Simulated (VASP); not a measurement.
# Si4C (P6/mmm) in VASP: further runs

The runs below take Si4C through relaxation of cell and atoms, single point, with PBE.

Everything below comes from runs of VASP 6.6.1. Logs are shortened: lines on timing, memory, paths and dates and some standing lists are left out, and cuts for length are marked.

### Step 1. The cell of the first run

It takes space group P6/mmm (No. 191, hexagonal). Conventional cell: a = 5.036 Å, b = 5.036 Å, c = 3.930 Å, α = 90.00°, β = 90.00°, γ = 120.00°. Within 3.3 Å of Si (site symmetry mmm) lie 8 Si at 2.52 to 3.19 Å and 2 C at 2.52 Å. Si (site symmetry 6/mmm) has 2 C at 1.97 Å within 2.6 Å. C (site symmetry 6/mmm) has 8 Si at 1.97 to 2.52 Å within 2.6 Å.

The cell was generated, and may not be a known phase.

### Step 2. Relaxation of cell and atoms, PBE

File INCAR:

```
PREC = Accurate ; ENCUT = 600
EDIFF = 1E-7 ; ISMEAR = 0
SIGMA = 0.2 ; LREAL = F
LASPH = T ; NELM = 120
ALGO = Normal ; ISIF = 3
LWAVE = F ; LCHARG = F
GGA = PE ; IBRION = 2
NSW = 36 ; EDIFFG = -0.08
GGA_COMPAT = F ; NELMIN = 4
```

File KPOINTS:

```
regular mesh
0
Gamma
  4 4 4
```

File POSCAR:

```
Si4C
1.0
    5.0360240700      0.0000000000      0.0000000000
   -2.5180120300      4.3613247800      0.0000000000
    0.0000000000      0.0000000000      3.9302081200
Si C
4 1
Direct
    0.5000000000      0.0000000000      0.0000000000
    0.0000000000      0.5000000000      0.0000000000
    0.5000000000      0.5000000000      0.0000000000
    0.0000000000      0.0000000000      0.5000000000
    0.0000000000      0.0000000000      0.0000000000
```

Potentials or basis: VASP PAW PBE potentials, release 64 (Si, C).

Launch:

```
$ cat potpaw_PBE.64/Si/POTCAR potpaw_PBE.64/C/POTCAR > POTCAR
$ mpirun -np 1 vasp_std > vasp.out
```

OUTCAR:

```text
PREC = Accurate
   ENCUT = 600
   EDIFF = 1E-7
   ISMEAR = 0
   LREAL = F
   LASPH = T
   NELM = 120
   ISIF = 3
   GGA = PE
   IBRION = 2
   NSW = 36
   EDIFFG = -0.08
   NELMIN = 4

 ion  position               nearest neighbor table
   1  0.500  0.000  0.000-   3 2.52   3 2.52   5 2.52   5 2.52   2 2.52   2 2.52
   2  0.000  0.500  0.000-   5 2.52   5 2.52   3 2.52   3 2.52   1 2.52   1 2.52
   3  0.500  0.500  0.000-   1 2.52   1 2.52   2 2.52   2 2.52   5 2.52   5 2.52
   4  0.000  0.000  0.500-   5 1.97   5 1.97
   5  0.000  0.000  0.000-   4 1.97   4 1.97   2 2.52   2 2.52   1 2.52   1 2.52   3 2.52   3 2.52

  LATTYP: Found a hexagonal cell.
 ALAT       =     5.0360240700
 C/A-ratio  =     0.7804188513

  Lattice vectors:

 A1 = (   5.0360240700,   0.0000000000,   0.0000000000)
 A2 = (  -2.5180120300,   4.3613247800,   0.0000000000)
 A3 = (   0.0000000000,   0.0000000000,   3.9302081200)

Analysis of symmetry for initial positions (statically):
=====================================================================
 Subroutine PRICEL returns:
 Original cell was already a primitive cell.

 Routine SETGRP: Setting up the symmetry group for a
 hexagonal supercell.

 Subroutine GETGRP returns: Found 24 space group operations
 (whereof 24 operations were pure point group operations)
 out of a pool of 24 trial point group operations.

The static configuration has the point symmetry D_6h.

Analysis of symmetry for dynamics (positions and initial velocities):
=====================================================================
 Subroutine PRICEL returns:
 Original cell was already a primitive cell.

 Routine SETGRP: Setting up the symmetry group for a
 hexagonal supercell.

 Subroutine GETGRP returns: Found 24 space group operations
 (whereof 24 operations were pure point group operations)
 out of a pool of 24 trial point group operations.

The dynamic configuration has the point symmetry D_6h.

 Subroutine INISYM returns: Found 24 space group operations
 (whereof 24 operations are pure point group operations),
 and found     1 'primitive' translations

----------------------------------------------------------------------------------------

                                     Primitive cell

  volume of cell :      86.3221

  direct lattice vectors                    reciprocal lattice vectors
     5.036024070  0.000000000  0.000000000     0.198569345  0.114644064  0.000000000
    -2.518012030  4.361324780  0.000000000     0.000000000  0.229288129  0.000000000
     0.000000000  0.000000000  3.930208120     0.000000000  0.000000000  0.254439452

  length of vectors
     5.036024070  5.036024069  3.930208120     0.229288129  0.229288129  0.254439452

  position of ions in fractional coordinates (direct lattice)
     0.500000000  0.000000000  0.000000000
     1.000000000  0.500000000  0.000000000
     0.500000000  0.500000000  0.000000000
     0.000000000  0.000000000  0.500000000
     0.000000000  0.000000000  0.000000000

  ion indices of the primitive-cell ions
   primitive index   ion index
                 1           1
                 2           2
                 3           3
                 4           4
                 5           5

----------------------------------------------------------------------------------------

 KPOINTS: regular mesh

Automatic generation of k-mesh.
 Grid dimensions read from file:
 generate k-points for:    4    4    4

 Generating k-lattice:

  Cartesian coordinates                     Fractional coordinates (reciprocal lattice)
     0.049642336  0.028661016  0.000000000     0.250000000 -0.000000000  0.000000000
     0.000000000  0.057322032  0.000000000     0.000000000  0.250000000  0.000000000
     0.000000000  0.000000000  0.063609863     0.000000000  0.000000000  0.250000000

  Length of vectors
     0.057322032  0.057322032  0.063609863

  Shift w.r.t. Gamma in fractional coordinates (k-lattice)
     0.000000000  0.000000000  0.000000000

 Subroutine IBZKPT returns following result:
 ===========================================

 Found     12 irreducible k-points:

 Following reciprocal coordinates:
            Coordinates               Weight
  0.000000  0.000000  0.000000      1.000000
  0.250000 -0.000000  0.000000      6.000000
  0.500000 -0.000000  0.000000      3.000000
  0.250000  0.250000  0.000000      6.000000
  0.000000  0.000000  0.250000      2.000000
  0.250000 -0.000000  0.250000     12.000000
  0.500000 -0.000000  0.250000      6.000000
  0.250000  0.250000  0.250000     12.000000
  0.000000  0.000000  0.500000      1.000000
  0.250000 -0.000000  0.500000      6.000000
  0.500000 -0.000000  0.500000      3.000000
  0.250000  0.250000  0.500000      6.000000
   k-points           NKPTS =     12   k-points in BZ     NKDIM =     12   number of bands    NBANDS=     14
   number of dos      NEDOS =    301   number of ions     NIONS =      5
   total plane-waves  NPLWV =  51200
   dimension x,y,z NGX =    40 NGY =   40 NGZ =   32
   dimension x,y,z NGXF=    80 NGYF=   80 NGZF=   64
   ions per type =               4   1
   NGX,Y,Z   is equivalent  to a cutoff of  13.20, 13.20, 13.54 a.u.
   NGXF,Y,Z  is equivalent  to a cutoff of  26.41, 26.41, 27.07 a.u.
 SYSTEM =  unknown system
   PREC   = accura    normal or accurate (medium, high low for compatibility)
   ISTART =      0    job   : 0-new  1-cont  2-samecut
   ICHARG =      2    charge: 1-file 2-atom 10-const
   ISPIN  =      1    spin polarized calculation?
   LNONCOLLINEAR =      F non collinear calculations
   LSORBIT =      F    spin-orbit coupling
   LASPH  =      T    aspherical Exc in radial PAW
   ENCUT  =  600.0 eV  44.10 Ry    6.64 a.u.  10.06 10.06  7.85*2*pi/ulx,y,z
   NELM   =    120;   NELMIN=  4; NELMDL= -5     # of ELM steps
   EDIFF  = 0.1E-06   stopping-criterion for ELM
   LREAL  =      F    real-space projection
   EDIFFG = -.8E-01   stopping-criterion for IOM
   NSW    =     36    number of steps for IOM
   IBRION =      2    ionic relax: 0-MD 1-quasi-New 2-CG
   NFREE  =      1    steps in history (QN), initial steepest desc. (CG)
   ISIF   =      3    stress and relaxation
   ISYM   =      2    0-nonsym 1-usesym 2-fastsym
   POTIM  = 0.5000    time-step for ionic-motion
   TEBEG  =    0.0;   TEEND  =   0.0 temperature during run
   PSTRESS=    0.0 pullay stress
   NELECT =      20.0000    total number of electrons
   NUPDOWN=      -1.0000    fix difference up-down
   EMIN   =  10.00;   EMAX   =-10.00  energy-range for DOS
   EFERMI =   0.00;   METHOD = LEGACY
   ISMEAR =     0;   SIGMA  =   0.20  broadening in eV -4-tet -1-fermi 0-gaus
   EFERMI_NEDOS =   21; number of points for ismear=-14 and -15
   IALGO  =     38    algorithm
   IMIX   =      4    mixing-type and parameters
     AMIX     =   0.40;   BMIX     =  1.00
     AMIX_MAG =   1.60;   BMIX_MAG =  1.00
  volume/ion in A,a.u.               =      17.26       116.51
  Fermi-wavevector in a.u.,A,eV,Ry     =   1.005490  1.900100 13.755616  1.011009
  Thomas-Fermi vector in A             =   2.138172
   LORBIT       =      0    0 simple, 1 ext, 2 COOP (PROOUT), +10 PAW based schemes
   GGA     = PE    functional components
   LHFCALC =     F    Hartree Fock is set to
   AEXX    =    0.0000 exact exchange contribution
   IVDW    =     0    specifies the selected vdW correction
   LEPSILON=     F    determine dielectric tensor
   LRPA    =     F    only Hartree local field effects (RPA)
 conjugate gradient relaxation of ions
 non-spin polarized calculation
 Gauss-broadening in eV      SIGMA  =   0.20
  energy-cutoff  :      600.00
  volume of cell :       86.32
 maximum number of plane-waves:      2892
   NGX = 21   NGY = 21   NGZ = 15

--------------------------------------- Ionic step        1  -------------------------------------------

 number of electron      19.9999998 magnetization

 Free energy of the ion-electron system (eV)
  ---------------------------------------------------
  ext. energy  EPLUGINS =         0.00000000
  ---------------------------------------------------
  free energy    TOTEN  =       -24.13981501 eV

  energy without entropy =      -24.06396798  energy(sigma->0) =      -24.10189149

 E-fermi :   6.3011     XC(G=0):  -9.9465

 val. band max:        6.2833917081   @ k =   0.5000  -0.0000   0.5000
 cond. band min:       6.3087169819   @ k =   0.2500  -0.0000   0.2500
 fundamental gap:      0.0253252738
 Fermi energy:         6.3010709923

 k-point     1 :       0.0000    0.0000    0.0000
  band No.  band energies     occupation
      1      -7.7370      2.00000
      2      -2.4427      2.00000
      3       0.1724      2.00000
      4       0.1724      2.00000
      5       0.6325      2.00000
      6       0.8793      2.00000
      7       1.6298      2.00000
      8       1.6298      2.00000
      9       3.2169      2.00000
     10       6.1691      1.64918
     11       9.4005      0.00000
     12       9.4005      0.00000
     13      10.1164      0.00000
     14      10.1164      0.00000
[... 295 lines left out ...]
  FREE ENERGIE OF THE ION-ELECTRON SYSTEM (eV)
  ---------------------------------------------------
  free  energy   TOTEN  =       -24.4204371821 eV

  energy  without entropy=      -24.3244142987  energy(sigma->0) =      -24.37242574

[... ionic steps 4 to 7 ...]

--------------------------------------- Ionic step        8  -------------------------------------------

 number of electron      20.0000000 magnetization

------------------------ aborting loop because EDIFF is reached ----------------------------------------

  FORCE on cell =-STRESS in cart. coord.  units (eV):
  Direction    XX          YY          ZZ          XY          YZ          ZX
  --------------------------------------------------------------------------------------
  -------------------------------------------------------------------------------------
  Total       -0.2039194     -0.2039194      1.1603502     -0.0000000      0.0000000      0.0000000
  in kB       -4.0431221     -4.0431221     23.0063320     -0.0000000      0.0000000      0.0000000
  external PRESSURE =       4.9733626 kB  Pullay stress =       0.0000000 kB
[... 63 lines left out ...]
  energy  without entropy=      -24.5579640857  energy(sigma->0) =      -24.58505802

--------------------------------------- Ionic step       10  -------------------------------------------

 number of electron      20.0000001 magnetization

 Free energy of the ion-electron system (eV)
  ---------------------------------------------------
  ext. energy  EPLUGINS =         0.00000000
  ---------------------------------------------------
  free energy    TOTEN  =       -24.61352661 eV

  energy without entropy =      -24.56000410  energy(sigma->0) =      -24.58676536

 E-fermi :   7.1295     XC(G=0): -10.2436

 val. band max:        7.1209406170   @ k =   0.0000   0.0000   0.5000
 cond. band min:       7.2034424346   @ k =   0.2500  -0.0000   0.2500
 fundamental gap:      0.0825018176
 Fermi energy:         7.1294994426

 k-point     1 :       0.0000    0.0000    0.0000
  band No.  band energies     occupation
      1      -7.6504      2.00000
      2      -2.3365      2.00000
      3       0.4076      2.00000
      4       0.4076      2.00000
      5       0.9002      2.00000
      6       1.5813      2.00000
      7       1.8121      2.00000
      8       1.8121      2.00000
      9       5.7217      2.00000
     10       7.6919      0.00007
     11      10.4362      0.00000
     12      10.4362      0.00000
     13      11.5368      0.00000
     14      11.5368      0.00000
[... 217 lines left out ...]
  FREE ENERGIE OF THE ION-ELECTRON SYSTEM (eV)
  ---------------------------------------------------
  free  energy   TOTEN  =       -24.6135266139 eV

  energy  without entropy=      -24.5600040965  energy(sigma->0) =      -24.58676536

 reached required accuracy - stopping structural energy minimisation
```

It took 3.1 min on 1 thread of Intel Xeon 8481C, shared host; peak memory 0.22 GiB.

Results:

- Free energy: -24.6135 eV
- Relaxed volume: 16.21 Å³/atom
- Relaxed cell: a = 5.147 Å, b = 5.147 Å, c = 3.533 Å, α = 90.00°, β = 90.00°, γ = 120.00°
- Space group after relaxing (to 0.1 Å): P6/mmm (No. 191)
- Energy gained by relaxing: 94.7 meV/atom
- Ionic steps: 10
- Pressure after relaxing: 0.0 GPa
- Band gap on the k mesh: zero (bands 10 and 11 overlap by 2.01 eV)

The path:
```csv
step,energy change (eV),largest force (eV/Å),pressure (GPa),volume (Å³)
1,0.0000,0.0000,-5.23,86.32
2,-0.2603,0.0000,0.06,79.42
3,-0.2806,0.0000,2.19,77.67
4,-0.2823,0.0000,2.97,77.08
5,-0.4210,0.0000,4.67,77.28
6,-0.4210,0.0000,4.67,77.28
7,-0.4547,0.0000,-1.49,82.89
8,-0.4694,0.0000,0.50,80.81
9,-0.4723,0.0000,-0.29,81.23
10,-0.4737,0.0000,-0.02,81.07
```

Final structure:
```
CELL_PARAMETERS angstrom
5.14741 0.00000 0.00000
-2.57371 4.45779 0.00000
0.00000 0.00000 3.53326
ATOMIC_POSITIONS crystal
Si 0.50000 0.00000 0.00000
Si 0.00000 0.50000 0.00000
Si 0.50000 0.50000 0.00000
Si 0.00000 0.00000 0.50000
C 0.00000 0.00000 0.00000
```

Caveat: the k points lie up to 0.44 Å⁻¹ apart in the final cell, too coarse for converged energies and pressures of a metal.

### Step 3. Single point, PBE

This run uses another cell than the first one, of 27.72 Å³/atom.

File INCAR:

```
SYSTEM = Si4C
  ALGO = Normal
  EDIFF = 1E-6
  ENCUT = 600
  GGA = PE
  GGA_COMPAT = .False.
  ISIF = 2
  ISMEAR = 0
  LASPH = .True.
  LCHARG = .True.
  LELF = .True.
  LREAL = .False.
  LVHAR = .True.
  LWAVE = .False.
  NBANDS = 18
  NELM = 120
  PREC = Accurate
  SIGMA = 0.2
```

File KPOINTS:

```
k-points
0
Gamma
  5 5 3
  0 0 0
```

File POSCAR:

```
Si4C
1.0
    4.4728094326      0.0000000031      0.0000000000
   -2.2364047190      3.8735665934      0.0000000000
    0.0000000000      0.0000000000      8.0007562059
Si C
4 1
Direct
    0.0000000000      0.0000000000      0.2206568862
    0.0000000000      0.0000000000      0.7793431138
    0.3333333333      0.6666666667      0.0000000000
    0.6666666667      0.3333333333      0.0000000000
    0.0000000000      0.0000000000      0.0000000000
```

Potentials or basis: VASP PAW PBE potentials, release 64 (Si, C).

Launch:

```
$ cat potpaw_PBE.64/Si/POTCAR potpaw_PBE.64/C/POTCAR > POTCAR
$ mpirun -np 1 vasp_std > vasp.out
```

Wall time 50 s (1 thread of Intel Xeon 8481C, shared host); peak memory 0.26 GiB.

It converged, with:

```
Free energy            : -24.1185 eV
Pressure               : 0.0 GPa
Largest force          : 0.004 eV/Å
Band gap on the k mesh : zero (bands 10 and 11 overlap by 0.76 eV)
```

Forces in eV/Å, atoms in the order of the input:
```
Si   0.000  0.000 -0.004
Si   0.000  0.000  0.004
Si   0.000  0.000  0.000
Si   0.000  0.000  0.000
C    0.000  0.000  0.000
```

Levels at points of the mesh, in eV from the Fermi level:
| k point | band 8 | band 9 | band 10 | band 11 | band 12 | band 13 |
| --- | --- | --- | --- | --- | --- | --- |
| (0.00, 0.00, 0.00) | -2.35 | -2.35 | -2.14 | -0.37 | 0.99 | 0.99 |

Caveat: semilocal functionals underestimate gaps, and a narrow one can read as zero.

The gap in the log of VASP goes by the Fermi energy; the results here count the filled bands.